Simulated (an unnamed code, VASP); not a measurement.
SnSe in VASP and in the unnamed code

```xyz
4
Lattice="4.2853 0.0000 0.0000 0.0000 4.2853 0.0000 0.0000 0.0000 10.9907" Properties=species:S:1:pos:R:3 pbc="T T T"
Sn    2.1427    0.0000    4.0911
Sn    0.0000    2.1427    6.8996
Se    2.1427    0.0000    6.7707
Se    0.0000    2.1427    4.2200
```

Alike in both runs: task single point; functional r2SCAN; k mesh 6 × 6 × 4; occupations gaussian, width 0.05 eV; no spin polarisation.

```csv
,VASP,unnamed code
version,VASP 6.6.1,unnamed code
potentials or method,"VASP PAW PBE potentials, release 64 (Sn_d, Se)","scalar-relativistic, plane waves, PAW"
plane-wave cutoff (eV),520,500
valence electrons in the cell,40,60
```

The unnamed code gave:

```
gap on the k mesh at the Fermi level (eV) : 1.78
least direct gap on the mesh (eV)         : 1.78
rms of the force components (eV/Å)        : 0.006
```

Q: Which values does VASP return?

A: gap on the k mesh at the Fermi level (eV): 1.77; least direct gap on the mesh (eV): 1.77; rms of the force components (eV/Å): 0.007.

VASP's potentials were made for PBE, not for r2SCAN. Atom by atom the forces differ by 0.008 eV/Å (rms over components). VASP's potentials hold 40 valence electrons a cell and the unnamed code's 60, so a difference there can come from the potentials and not from the codes. The unnamed code's warnings: xc potential rough in thin density.

Time and hardware:

- unnamed code: 16 s of wall time on 1 thread of an Intel Xeon 6975P-C (Granite Rapids), started by `dft run input.yaml --threads 1 --pin off --max-ram 2560MiB --backend cpu --events-out ev --progress --plain --runs-dir out`.

Each time is that of a single run on a shared host, so it is rough. A run may also have computed things that aren't shown. The unnamed code was a development build. These times show the scale of the cost.
